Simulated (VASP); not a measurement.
Wanted: the native input for a VASP 6.6.1 run.

| Item | Value |
| --- | --- |
| Task | single point |
| Functional | PBE |
| Potentials or basis | VASP PAW PBE potentials, release 64 (Si, Ge_d) |
| Cutoff | 500 eV |
| k mesh | 4 × 4 × 4 |
| Occupations | gaussian, width 0.01 eV |
| Spin | no spin polarisation |
| Dipole correction | no |
| Further INCAR settings | ALGO = Normal; EDIFF = 1e-06; NBANDS = 26 |

The structure of SiGe lies in POSCAR:

```
SiGe
1.0
    1.9620006346      1.1327615945      6.4003360102
   -1.9620006346      1.1327615945      6.4003360102
    0.0000000000     -2.2655231891      6.4003360102
Si Ge
2 2
Direct
    0.4388308774      0.4388308774      0.4388308774
    0.5611691226      0.5611691226      0.5611691226
    0.9359736046      0.9359736046      0.9359736046
    0.0640263954      0.0640263954      0.0640263954
```

These files were run (other wordings do the same):

INCAR

```
  PREC = Accurate
  ENCUT = 500
  EDIFF = 1E-6
  ISMEAR = 0
  SIGMA = 0.01
  LREAL = F
  LASPH = T
  NELM = 120
  ALGO = Normal
  ISIF = 2
  LWAVE = F
  LCHARG = F
  GGA = PE
  NBANDS = 26
  GGA_COMPAT = F
```

KPOINTS

```
regular mesh
0
Gamma
  4 4 4
```

Potentials or basis: VASP PAW PBE potentials, release 64 (Si, Ge_d).

Command:

```sh
$ cat potpaw_PBE.64/Si/POTCAR potpaw_PBE.64/Ge_d/POTCAR > POTCAR
$ mpirun -np 1 vasp_std > vasp.out
```

Results of the run:

* Pressure: 2.3 GPa
* Largest force: 0.082 eV/Å
* Band gap on the k mesh: 0.42 eV, indirect (least direct gap 0.92 eV)

Caveat: the k points lie up to 0.47 Å⁻¹ apart.

Wall time 33 s on 1 thread of Intel(R) Xeon(R) 6975P-C (Granite Rapids) (shared host), peak memory 0.33 GiB.
